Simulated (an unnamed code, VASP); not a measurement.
## Two plane-wave programs on TiC

```xyz
2
Lattice="0.0000 2.1665 2.2748 2.1665 0.0000 2.2748 2.1665 2.1665 0.0000" Properties=species:S:1:pos:R:3 pbc="T T T"
Ti    0.0000    0.0000    0.0000
C     2.1665    2.1665    2.2748
```

Change from the starting cell: strain +0.000 along x and y, +0.050 along z, atoms carried along.

Alike in both runs: task single point; functional PBE; k mesh 24 × 24 × 24; occupations gaussian, width 0.15 eV; no spin polarisation.

|  | VASP | unnamed code |
| --- | --- | --- |
| version | VASP 6.6.1 | unnamed code |
| potentials or method | VASP PAW PBE potentials, release 64 (Ti_sv, C) | scalar-relativistic, plane waves, PAW |
| plane-wave cutoff (eV) | 520 | 420 |
| valence electrons in the cell | 16 | 16 |

|  | VASP | unnamed code | unnamed code less VASP |
| --- | --- | --- | --- |
| gap on the k mesh at the Fermi level (eV) | none | none | - |
| pressure (GPa) | -9.9 | -10.1 | -0.16 |
| traceless stress, the component that is largest in VASP (GPa) | -9.25 | -9.13 | +0.117 |

A gap of «none» marks a metal or a gap that the smearing closes.

Cost of the runs:

|  | VASP | unnamed code |
| --- | --- | --- |
| wall time | not given | 5 s |
| run on | 1 core | 2 threads |
| processor | Intel Xeon Platinum 8259CL (Skylake/Cascade Lake) | Intel Xeon Platinum 8488C (Sapphire Rapids) |
| launch command | `mpirun -np 1 vasp_std > vasp.out` | `dft run input.yaml --threads 2 --pin off --max-ram 5120MiB --backend cpu --events-out ev --progress --plain --runs-dir out` |

Each time is that of a single run on a shared host, so it is rough. A time includes anything else that the run computed. The unnamed code was a development build. These times show the scale of the cost.
